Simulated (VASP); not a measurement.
# GaP in VASP: notebook

Runs on GaP. Level: PBEsol. Tasks: single point, relaxation of cell and atoms.

All numbers are computed with VASP 6.6.1; they aren't measurements. Logs are shortened: lines on timing, memory, paths and dates and some standing lists are left out, and cuts for length are marked.

### 1 The cell of the first run

Symmetry: I-4m2, No. 119, tetragonal system. The conventional cell has a = 3.853 Å, b = 3.853 Å, c = 5.531 Å, α = 90.00°, β = 90.00°, γ = 90.00°. Within 3.1 Å of Ga (site symmetry -4m2) lie 4 P at 2.37 Å. P (site symmetry -4m2) has 4 Ga at 2.37 Å within 3.1 Å.

### 2 Single point, PBEsol (strained)

Contents of INCAR:

```
SYSTEM = GaP
PREC = Accurate
ENCUT = 500
EDIFF = 1E-6
ISMEAR = 0
SIGMA = 0.02
LREAL = .False.
LASPH = .True.
NELM = 120
ALGO = Normal
ISIF = 2
LWAVE = .False.
LCHARG = .False.
GGA = PS
NBANDS = 16
GGA_COMPAT = .False.
```

Contents of KPOINTS:

```
Automatic mesh
0
Gamma
  8 8 8
  0 0 0
```

Contents of POSCAR:

```
GaP
1.0
    0.0000000000      2.7245686875      2.7654474375
    2.7245686875      0.0000000000      2.7654474375
    2.7245686875      2.7245686875      0.0000000000
Ga P
1 1
Direct
    0.0000000000      0.0000000000      0.0000000000
    0.7500000000      0.7500000000      0.7500000000
```

Potentials or basis: VASP PAW PBE potentials, release 64 (Ga_d, P).

Launch:

```
cat potpaw_PBE.64/Ga_d/POTCAR potpaw_PBE.64/P/POTCAR > POTCAR
mpirun -np 1 vasp_std > vasp.out
```

OUTCAR:

```text
SYSTEM = GaP
   PREC = Accurate
   ENCUT = 500
   EDIFF = 1E-6
   ISMEAR = 0
   LREAL = .False.
   LASPH = .True.
   NELM = 120
   ISIF = 2
   GGA = PS

 ion  position               nearest neighbor table
   1  0.000  0.000  0.000-   2 2.37   2 2.37   2 2.37   2 2.37
   2  0.750  0.750  0.750-   1 2.37   1 2.37   1 2.37   1 2.37

  LATTYP: Found a body centered tetragonal cell.
 ALAT       =     3.8531219895
 C/A-ratio  =     1.4354320704

  Lattice vectors:

 A1 = (  -2.7245686875,   0.0000000000,   2.7654474375)
 A2 = (   2.7245686875,   0.0000000000,   2.7654474375)
 A3 = (   0.0000000000,   2.7245686875,  -2.7654474375)

Analysis of symmetry for initial positions (statically):
=====================================================================
 Subroutine PRICEL returns:
 Original cell was already a primitive cell.

 Routine SETGRP: Setting up the symmetry group for a
 body centered tetragonal supercell.

 Subroutine GETGRP returns: Found  8 space group operations
 (whereof  8 operations were pure point group operations)
 out of a pool of 16 trial point group operations.

The static configuration has the point symmetry D_2d.

Analysis of symmetry for dynamics (positions and initial velocities):
=====================================================================
 Subroutine PRICEL returns:
 Original cell was already a primitive cell.

 Routine SETGRP: Setting up the symmetry group for a
 body centered tetragonal supercell.

 Subroutine GETGRP returns: Found  8 space group operations
 (whereof  8 operations were pure point group operations)
 out of a pool of 16 trial point group operations.

The dynamic configuration has the point symmetry D_2d.

 Subroutine INISYM returns: Found  8 space group operations
 (whereof  8 operations are pure point group operations),
 and found     1 'primitive' translations

----------------------------------------------------------------------------------------

                                     Primitive cell

  volume of cell :      41.0574

  direct lattice vectors                    reciprocal lattice vectors
     0.000000000  2.724568688  2.765447438    -0.183515285  0.183515285  0.180802569
     2.724568688  0.000000000  2.765447438     0.183515285 -0.183515285  0.180802569
     2.724568688  2.724568688  0.000000000     0.183515285  0.183515285 -0.180802569

  length of vectors
     3.882135245  3.882135245  3.853121989     0.316299366  0.316299366  0.316299366

  position of ions in fractional coordinates (direct lattice)
     0.000000000  0.000000000  0.000000000
     0.750000000  0.750000000  0.750000000

  ion indices of the primitive-cell ions
   primitive index   ion index
                 1           1
                 2           2

----------------------------------------------------------------------------------------

 KPOINTS: Automatic mesh

Automatic generation of k-mesh.
 Grid dimensions read from file:
 generate k-points for:    8    8    8

 Generating k-lattice:

  Cartesian coordinates                     Fractional coordinates (reciprocal lattice)
    -0.022939411  0.022939411  0.022600321     0.125000000  0.000000000  0.000000000
     0.022939411 -0.022939411  0.022600321     0.000000000  0.125000000  0.000000000
     0.022939411  0.022939411 -0.022600321     0.000000000  0.000000000  0.125000000

  Length of vectors
     0.039537421  0.039537421  0.039537421

  Shift w.r.t. Gamma in fractional coordinates (k-lattice)
     0.000000000  0.000000000  0.000000000

 Subroutine IBZKPT returns following result:
 ===========================================

 Found     59 irreducible k-points:

 Following reciprocal coordinates:
            Coordinates               Weight
  0.000000  0.000000  0.000000      1.000000
  0.125000 -0.000000  0.000000      8.000000
  0.250000 -0.000000  0.000000      8.000000
  0.375000 -0.000000  0.000000      8.000000
  0.500000 -0.000000  0.000000      4.000000
  0.125000  0.125000  0.000000      2.000000
[... 16 lines left out ...]
  0.250000 -0.000000  0.125000     16.000000
  0.375000 -0.000000  0.125000     16.000000
 [... further k-points ...]
   k-points           NKPTS =     59   k-points in BZ     NKDIM =     59   number of bands    NBANDS=     16
   number of dos      NEDOS =    301   number of ions     NIONS =      2
   total plane-waves  NPLWV =  21952
   dimension x,y,z NGX =    28 NGY =   28 NGZ =   28
   dimension x,y,z NGXF=    56 NGYF=   56 NGZF=   56
   ions per type =               1   1
   NGX,Y,Z   is equivalent  to a cutoff of  11.99, 11.99, 12.08 a.u.
   NGXF,Y,Z  is equivalent  to a cutoff of  23.98, 23.98, 24.16 a.u.
 SYSTEM =  GaP
   PREC   = accura    normal or accurate (medium, high low for compatibility)
   ISTART =      0    job   : 0-new  1-cont  2-samecut
   ICHARG =      2    charge: 1-file 2-atom 10-const
   ISPIN  =      1    spin polarized calculation?
   LNONCOLLINEAR =      F non collinear calculations
[... 114 lines left out ...]
      6      -5.9482      2.00000
[... 8 lines left out ...]
     15      15.9820      0.00000
     16      16.1043      0.00000

 k-point     6 :       0.1250    0.1250    0.0000
  band No.  band energies     occupation
      1     -10.1157      2.00000
      2     -10.0817      2.00000
      3     -10.0817      2.00000
      4      -9.9981      2.00000
      5      -9.9937      2.00000
      6      -7.7307      2.00000
[... 8 lines left out ...]
     15      14.1705      0.00000
     16      14.5501      0.00000

 k-point     7 :       0.2500    0.1250    0.0000
  band No.  band energies     occupation
      1     -10.1373      2.00000
      2     -10.0744      2.00000
      3     -10.0717      2.00000
      4     -10.0007      2.00000
      5      -9.9911      2.00000
      6      -7.2888      2.00000
[... 8 lines left out ...]
     15      14.4671      0.00000
     16      15.3047      0.00000

 k-point     8 :       0.3750    0.1250    0.0000
  band No.  band energies     occupation
      1     -10.1590      2.00000
      2     -10.0690      2.00000
      3     -10.0633      2.00000
      4      -9.9986      2.00000
      5      -9.9889      2.00000
      6      -6.5559      2.00000
[... 8 lines left out ...]
     15      15.0407      0.00000
     16      15.2227      0.00000

 k-point     9 :       0.5000    0.1250    0.0000
  band No.  band energies     occupation
      1     -10.1710      2.00000
      2     -10.0668      2.00000
      3     -10.0605      2.00000
      4      -9.9928      2.00000
      5      -9.9894      2.00000
      6      -5.8761      2.00000
[... 8 lines left out ...]
     15      15.9991      0.00000
     16      16.1081      0.00000
[... 172 lines left out ...]
 k-point    19 :       0.5000    0.3750    0.0000
  band No.  band energies     occupation
      1     -10.1972      2.00000
      2     -10.0377      2.00000
      3     -10.0332      2.00000
      4     -10.0207      2.00000
      5      -9.9799      2.00000
      6      -5.3071      2.00000
[... 8 lines left out ...]
     15      16.4054      0.00000
     16      17.4567      0.00000

 k-point    20 :      -0.3750    0.3750    0.0000
  band No.  band energies     occupation
      1     -10.1893      2.00000
      2     -10.0480      2.00000
      3     -10.0370      2.00000
      4     -10.0116      2.00000
      5      -9.9860      2.00000
      6      -5.1134      2.00000
[... 8 lines left out ...]
     15      14.7880      0.00000
     16      18.8053      0.00000

 k-point    21 :       0.5000    0.5000    0.0000
  band No.  band energies     occupation
      1     -10.2049      2.00000
      2     -10.0286      2.00000
      3     -10.0286      2.00000
      4     -10.0273      2.00000
      5      -9.9768      2.00000
      6      -5.1000      2.00000
[... 8 lines left out ...]
     15      16.8526      0.00000
     16      17.3104      0.00000

 k-point    22 :       0.1250    0.0000    0.1250
  band No.  band energies     occupation
      1     -10.1120      2.00000
      2     -10.0857      2.00000
      3     -10.0819      2.00000
      4     -10.0003      2.00000
      5      -9.9918      2.00000
      6      -7.7237      2.00000
[... 8 lines left out ...]
     15      14.2141      0.00000
     16      14.3651      0.00000

 k-point    23 :       0.2500   -0.0000    0.1250
  band No.  band energies     occupation
      1     -10.1352      2.00000
      2     -10.0760      2.00000
      3     -10.0727      2.00000
      4     -10.0035      2.00000
      5      -9.9887      2.00000
      6      -7.2757      2.00000
[... 8 lines left out ...]
     15      14.3498      0.00000
     16      15.3176      0.00000

 k-point    24 :       0.3750   -0.0000    0.1250
  band No.  band energies     occupation
      1     -10.1583      2.00000
      2     -10.0686      2.00000
      3     -10.0648      2.00000
      4     -10.0020      2.00000
      5      -9.9858      2.00000
      6      -6.5398      2.00000
[... 8 lines left out ...]
     15      15.0381      0.00000
     16      15.2866      0.00000

 [... further k-points ...]

------------------------ aborting loop because EDIFF is reached ----------------------------------------

  FORCE on cell =-STRESS in cart. coord.  units (eV):
  Direction    XX          YY          ZZ          XY          YZ          ZX
  --------------------------------------------------------------------------------------
  -------------------------------------------------------------------------------------
  Total       -0.3590007     -0.3590007     -0.6512232      0.0000000      0.0000000      0.0000000
  in kB      -14.0092529    -14.0092529    -25.4126248      0.0000000      0.0000000      0.0000000
  external PRESSURE =     -17.8103768 kB  Pullay stress =       0.0000000 kB

 VOLUME and BASIS-vectors are now :
 -----------------------------------------------------------------------------
  energy-cutoff  :      500.00
  volume of cell :       41.06
      direct lattice vectors                 reciprocal lattice vectors
     0.000000000  2.724568688  2.765447438    -0.183515285  0.183515285  0.180802569
     2.724568688  0.000000000  2.765447438     0.183515285 -0.183515285  0.180802569
     2.724568688  2.724568688  0.000000000     0.183515285  0.183515285 -0.180802569

 POSITION                                       TOTAL-FORCE (eV/Angst)
 -----------------------------------------------------------------------------------
      0.00000      0.00000      0.00000         0.000000      0.000000     -0.000000
      4.08685      4.08685      4.14817        -0.000000     -0.000000      0.000000
 -----------------------------------------------------------------------------------
    total drift:                               -0.000001     -0.000001     -0.000001

  FREE ENERGIE OF THE ION-ELECTRON SYSTEM (eV)
  ---------------------------------------------------
  free  energy   TOTEN  =        -9.9148580921 eV

  energy  without entropy=       -9.9148580921  energy(sigma->0) =       -9.91485809
```

Wall time 52 s (1 thread of AMD EPYC 7R13, shared host); peak memory 0.15 GiB.

What came out:

```yaml
Free_energy: -9.9149 eV
Pressure: -1.8 GPa
Band_gap_on_the_k_mesh: 1.47 eV, indirect (least direct gap 1.60 eV)
```

Caveat: the cell differs from its parent crystal (strained); the PAW data sets were made with another functional, which shifts forces and pressure a little. A k mesh can miss the band edges.

### 3 Single point, PBEsol (atoms moved at random and the cell strained at random)

Contents of INCAR:

```
PREC     = Accurate       # precision mode
ENCUT    = 500            # plane-wave cutoff, eV
EDIFF    = 1E-6           # SCF threshold, eV
ISMEAR   = 0              # smearing method
SIGMA    = 0.02           # smearing width, eV
LREAL    = F              # projectors in reciprocal space
LASPH    = T              # aspherical terms in the spheres
NELM     = 120            # most SCF steps
ALGO     = Normal         # electronic algorithm
ISIF     = 2              # what is computed and relaxed
LWAVE    = F              # write WAVECAR
LCHARG   = T              # write CHGCAR
GGA      = PS             # functional
LELF     = T              # ELF
LVHAR    = T            
NBANDS   = 16             # bands
GGA_COMPAT= F
```

Contents of KPOINTS:

```
regular mesh
0
Gamma
  8 8 8
```

Contents of POSCAR:

```
GaP
1.0
   -0.0125088975      2.7506220775      2.7561815875
    2.7538106200     -0.0136807550      2.7573534450
    2.7390670175      2.7370503325      0.0010628475
Ga P
1 1
Direct
    0.0001339327     -0.0179708284      0.0077625906
    0.7498660673      0.7679708284      0.7422374094
```

Potentials or basis: VASP PAW PBE potentials, release 64 (Ga_d, P).

Launch:

```
cat potpaw_PBE.64/Ga_d/POTCAR potpaw_PBE.64/P/POTCAR > POTCAR
mpirun -np 1 vasp_std > vasp.out
```

Wall time 2.7 min (1 thread of AMD EPYC 7R13, shared host); peak memory 0.25 GiB.

It converged, with:

```yaml
Free_energy: -9.8389 eV
Pressure: -2.4 GPa
Largest_force: 1.003 eV/Å
Band_gap_on_the_k_mesh: 0.98 eV, indirect (least direct gap 1.16 eV)
```

Forces in eV/Å, atoms in the order of the input:
```
Ga   0.393 -0.245  0.890
P   -0.393  0.245 -0.890
```

Stress tensor (GPa, compression positive):
```
-2.36  2.95 -0.61
 2.95 -2.26  0.97
-0.61  0.97 -2.72
```

Levels at points of the mesh, in eV from the valence-band top:
```tsv
k point	band 6	band 7	band 8	band 9	band 10	band 11	band 12	band 13
(0.00, 0.00, 0.00)	-12.64	-0.64	-0.44	0.00	1.16	3.28	3.51	3.74
(0.50, 0.00, 0.00)	-10.69	-6.87	-1.72	-1.08	1.18	3.86	4.82	7.69
(0.00, 0.50, 0.00)	-10.82	-6.44	-1.57	-1.35	0.98	3.98	4.36	7.55
(0.50, 0.50, 0.00)	-9.82	-6.98	-3.04	-2.85	1.12	1.52	9.87	10.11
(0.00, 0.00, 0.50)	-10.57	-7.06	-1.71	-1.13	1.20	3.94	4.80	7.72
(0.50, 0.00, 0.50)	-9.79	-7.03	-3.01	-2.85	1.17	1.41	9.95	10.04
(0.00, 0.50, 0.50)	-9.80	-7.03	-3.03	-2.84	1.14	1.45	9.92	10.05
(0.50, 0.50, 0.50)	-10.56	-7.12	-1.68	-1.14	1.24	4.00	4.79	7.74
```

Caveat: the cell differs from its parent crystal (atoms moved at random and the cell strained at random); the PAW data sets were made with another functional, which shifts forces and pressure a little.

### 4 Single point, PBEsol

This run uses another cell than the first one, of 19.66 Å³/atom, 0.958 times its volume.

Contents of INCAR:

```
PREC = Accurate
ENCUT = 520
EDIFF = 1E-6
ISMEAR = 0
SIGMA = 0.01
LREAL = F
LASPH = T
NELM = 100
ALGO = Normal
ISIF = 2
LWAVE = F
LCHARG = T
GGA = PS
LELF = T
LVHAR = T
NBANDS = 16
```

Contents of KPOINTS:

```
Automatic mesh
0
Gamma
  8 8 8
```

Contents of POSCAR:

```
GaP
1.0
    0.0000000000      2.6990620725      2.6990620725
    2.6990620725      0.0000000000      2.6990620725
    2.6990620725      2.6990620725      0.0000000000
Ga P
1 1
Direct
    0.0000000000      0.0000000000      0.0000000000
    0.7500000000      0.7500000000      0.7500000000
```

Launch:

```
cat potpaw_PBE.64/Ga_d/POTCAR potpaw_PBE.64/P/POTCAR > POTCAR
mpirun -np 1 vasp_std > vasp.out
```

It took 17 s on 1 thread of Intel Xeon 6975P-C, shared host; peak memory 0.16 GiB.

Results (log left out):

```
Free energy            : -9.9160 eV
Pressure               : 1.9 GPa
Band gap on the k mesh : 1.46 eV, indirect (least direct gap 1.99 eV)
```

Levels at points of the mesh, in eV from the valence-band top:
```tsv
k point	band 7	band 8	band 9	band 10	band 11	band 12
(0.00, 0.00, 0.00)	0.00	0.00	0.00	1.99	3.82	3.82
(0.50, 0.00, 0.00)	-6.87	-1.17	-1.17	1.67	4.64	4.64
(0.50, 0.50, 0.00)	-6.95	-2.82	-2.82	1.46	1.68	10.77
```

Caveat: the PAW data sets were made with another functional, which shifts forces and pressure a little. As with any semilocal functional, this PBEsol gap is likely too small.

### 5 Relaxation of cell and atoms, PBEsol, target pressure 2 GPa, at which the enthalpy is minimised

This run uses another cell than the first one, of 20.11 Å³/atom, 0.979 times its volume.

Contents of INCAR:

```
PREC = Accurate
ENCUT = 600
EDIFF = 1E-6
ISMEAR = 0
SIGMA = 0.01
LREAL = False
LASPH = True
NELM = 80
ALGO = Normal
ISIF = 3
LWAVE = False
LCHARG = False
GGA = PS
IBRION = 2
NSW = 80
EDIFFG = -0.001
PSTRESS = 20.0
```

KPOINTS is that of step 4.

Contents of POSCAR:

```
GaP
1.0
    0.0000000000      2.7192251008      2.7192251008
    2.7192251008      0.0000000000      2.7192251008
    2.7192251008      2.7192251008      0.0000000000
Ga P
1 1
Direct
    0.0000000000      0.0000000000      0.0000000000
    0.7500000000      0.7500000000      0.7500000000
```

Launch:

```
cat potpaw_PBE.64/Ga_d/POTCAR potpaw_PBE.64/P/POTCAR > POTCAR
mpirun -np 1 vasp_std > vasp.out
```

Wall time 94 s (1 thread of Intel Xeon 6975P-C, shared host); peak memory 0.19 GiB.

Results (log left out):

| Property | Result |
| --- | --- |
| Free energy | -9.9157 eV |
| Relaxed volume | 19.64 Å³/atom |
| Relaxed cell | a = 3.816 Å, b = 3.816 Å, c = 3.816 Å, α = 60.00°, β = 60.00°, γ = 60.00° |
| Space group after relaxing (to 0.05 Å) | F-43m (No. 216) |
| Energy change on relaxing (the enthalpy is what falls) | +2.7 meV/atom |
| Ionic steps | 17 |
| Pressure after relaxing | 2.0 GPa |
| Band gap on the k mesh | 1.45 eV, indirect (least direct gap 2.00 eV) |

The path:
```tsv
step	energy change (eV)	largest force (eV/Å)	pressure (GPa)	volume (Å³)
1	0.0000	0.0000	-0.09	40.21
2	0.0152	0.0000	3.45	38.71
3	0.0054	0.0000	1.96	39.29
4	0.0056	0.0000	2.11	39.27
5	0.0048	0.0000	1.87	39.34
6	0.0054	0.0000	2.04	39.29
7	0.0053	0.0000	1.93	39.30
8	0.0053	0.0000	2.06	39.29
9	0.0053	0.0000	2.01	39.30
10	0.0053	0.0000	1.96	39.30
11	0.0056	0.0000	2.11	39.28
12	0.0054	0.0000	1.93	39.29
13	0.0054	0.0000	2.08	39.29
14	0.0054	0.0000	2.03	39.29
15	0.0054	0.0000	1.98	39.29
16	0.0054	0.0000	1.99	39.29
17	0.0054	0.0000	1.99	39.29
```

Final structure:
```
CELL_PARAMETERS angstrom
0.00000 2.69826 2.69826
2.69826 0.00000 2.69826
2.69826 2.69826 0.00000
ATOMIC_POSITIONS crystal
Ga 0.00000 0.00000 0.00000
P 0.75000 0.75000 0.75000
```

Levels at points of the mesh, in eV from the valence-band top:
```csv
k point,band 7,band 8,band 9,band 10,band 11,band 12
"(0.00, 0.00, 0.00)",0.00,0.00,0.00,2.00,3.82,3.82
"(0.50, 0.00, 0.00)",-6.87,-1.17,-1.17,1.68,4.64,4.64
"(0.50, 0.50, 0.00)",-6.95,-2.82,-2.82,1.45,1.68,10.77
```

Caveat: the cell is relaxed towards a set pressure, so the enthalpy falls and the energy may rise; the PAW data sets were made with another functional, which shifts forces and pressure a little. Expect the measured gap to be larger: semilocal functionals such as PBEsol lack the derivative discontinuity.

### 6 Summary

```csv
task,cell,cutoff (eV),smearing,gap on the mesh (eV),pressure (GPa)
single point,"a = 3.882, b = 3.882, c = 3.853 Å, angles 60.2, 60.2, 59.5°, 2 atoms",500,gaussian 0.02 eV,1.47,-1.8
single point,"a = 3.894, b = 3.897, c = 3.872 Å, angles 60.2, 60.2, 60.3°, 2 atoms",500,gaussian 0.02 eV,0.98,-2.4
single point,"a = 3.817 Å, angles 60.0°, 2 atoms",520,gaussian 0.01 eV,1.46,1.9
relaxation of cell and atoms,"relaxed to 2 GPa from a = 3.846 Å, angles 60.0°, 2 atoms",600,gaussian 0.01 eV,1.45,2.0
```

Alike in all rows: level PBEsol; potentials or basis VASP PAW PBE potentials, release 64 (Ga_d, P); no spin polarisation; k mesh 8 × 8 × 8.

Caveats: the PAW data sets were made with another functional, which shifts forces and pressure a little; the cell is relaxed towards a set pressure, so the enthalpy falls and the energy may rise (some runs).

Total energies depend on the potentials used, so only differences within one code and one set of settings carry meaning.
